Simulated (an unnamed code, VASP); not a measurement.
**One calculation of Co, two programs**

```
CELL_PARAMETERS angstrom
1.24652 -2.15904 0.00000
1.24652 2.15904 0.00000
0.00000 0.00000 4.03693
ATOMIC_POSITIONS crystal
Co 0.66667 0.33333 0.25000
Co 0.33333 0.66667 0.75000
```

Alike in both runs: task single point; functional PBE; k mesh 15 × 15 × 8; occupations fermi-dirac, width 0.1 eV; collinear spin.

```csv
,VASP,unnamed code
version,VASP 6.6.1,unnamed code
potentials or method,"VASP PAW PBE potentials, release 64 (Co), cutoff 520 eV","all-electron LAPW, scalar-relativistic"
```

```csv
,VASP,unnamed code,unnamed code less VASP
pressure (GPa),-0.5,0.1,+0.59
"traceless stress, the component that is largest in VASP (GPa)",-0.15,-0.02,+0.128
net moment per atom (μB),1.61,1.62,+0.006
size of the moment on the site where the two differ most (μB),1.63,1.68,+0.041
```

Site moments also hang on the region over which each program counts them. The unnamed code ran all-electron here, and VASP with PAW potentials.

Run times:

- unnamed code: 18 s of wall time on 3 threads of an Intel Xeon Platinum 8488C (Sapphire Rapids), started by `dft run input.yaml --threads 3 --pin off --max-ram 9216MiB --backend cpu --events-out ev --progress --plain --runs-dir out`.

Each time is that of a single run on a shared host, so it is rough. A time includes anything else that the run computed. The unnamed code was a development build.
